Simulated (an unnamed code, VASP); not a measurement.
TiGeSe4 in VASP and in the unnamed code

INCAR

```
PREC = Accurate
ENCUT = 600
EDIFF = 1E-6
ISMEAR = 0
SIGMA = 0.1
LREAL = False
LASPH = True
NELM = 100
ALGO = Normal
ISIF = 3
LWAVE = False
LCHARG = False
GGA = PE
IBRION = 2
NSW = 90
EDIFFG = -0.04
```

KPOINTS

```
regular mesh
0
Gamma
  6 6 4
```

File POSCAR:

```
TiGeSe4
1.0
    4.9655490881      0.0000000000      0.0000000000
   -2.4827745440      4.3002916540      0.0000000000
    0.0000000000      0.0000000000      5.5881038723
Ti Ge Se
1 1 4
Direct
    0.0000000000      0.0000000000      0.5000000000
    0.0000000000      0.0000000000      0.0000000000
    0.3333333333      0.6666666667      0.7393513979
    0.3333333333      0.6666666667      0.2606486021
    0.6666666667      0.3333333333      0.7393513979
    0.6666666667      0.3333333333      0.2606486021
```

Input for the unnamed code:

```yaml
crystal:
  lattice:
    - [4.9655490881, 0.0, 0.0]
    - [-2.482774544, 4.300291654, 0.0]
    - [0.0, 0.0, 5.5881038723]
  atoms:
    - { symbol: Ti, position: [0.0, 0.0, 0.5] }
    - { symbol: Ge, position: [0.0, 0.0, 0.0] }
    - { symbol: Se, position: [0.3333333333, 0.6666666667, 0.7393513979] }
    - { symbol: Se, position: [0.3333333333, 0.6666666667, 0.2606486021] }
    - { symbol: Se, position: [0.6666666667, 0.3333333333, 0.7393513979] }
    - { symbol: Se, position: [0.6666666667, 0.3333333333, 0.2606486021] }
basis:
  ecutwfc: 420
kpoints:
  mp_grid: { grid: [6, 6, 4] }
hamiltonian:
  xc: pbe
scf:
  occupations: { method: gaussian, width: 0.1 }
  lower_state_search: "off"
output:
  forces: true
  stress: true
  eigenvalues: true
relax:
  adjacent_minimum: "off"
  f_tol: 0.04
  max_steps: 70
  cell: { stress_tol: 0.4 }
```

Change from the starting cell: species swapped into the TiNbB4 type (P6/mmm, No. 191).

Alike in both runs: task relaxation of cell and atoms; functional PBE; k mesh 6 × 6 × 4; occupations gaussian, width 0.1 eV; no spin polarisation.

|  | VASP | unnamed code |
| --- | --- | --- |
| version | VASP 6.6.1 | unnamed code |
| potentials or method | VASP PAW PBE potentials, release 64 (Ti_sv, Ge_d, Se) | scalar-relativistic, plane waves, PAW |
| plane-wave cutoff (eV) | 600 | 420 |
| valence electrons in the cell | 50 | 90 |

|  | VASP | unnamed code | unnamed code less VASP |
| --- | --- | --- | --- |
| gap on the k mesh at the Fermi level, each at its own relaxed structure (eV) | none | none | - |
| relaxed volume (Å³/atom) | 20.03 | 20.06 | +0.036 |
| relaxed length of the cell vector where the two differ most in proportion (Å) | 5.682 | 5.641 | -0.0410 |

A gap of «none» marks a metal or a gap that the smearing closes. VASP's potentials hold 50 valence electrons a cell and the unnamed code's 90, so a difference there can come from the potentials and not from the codes.

How long it took:

- unnamed code: 16 s of wall time on 1 thread of an Intel Xeon 6975P-C (Granite Rapids), started by `dft run input.yaml --threads 1 --pin off --max-ram 2560MiB --backend cpu --events-out ev --progress --plain --runs-dir out`.

Each run was timed once on a host shared with other jobs, which can slow it. The unnamed code's time covers its whole relaxation, of 4 steps. The unnamed code was a development build. These times show the scale of the cost.
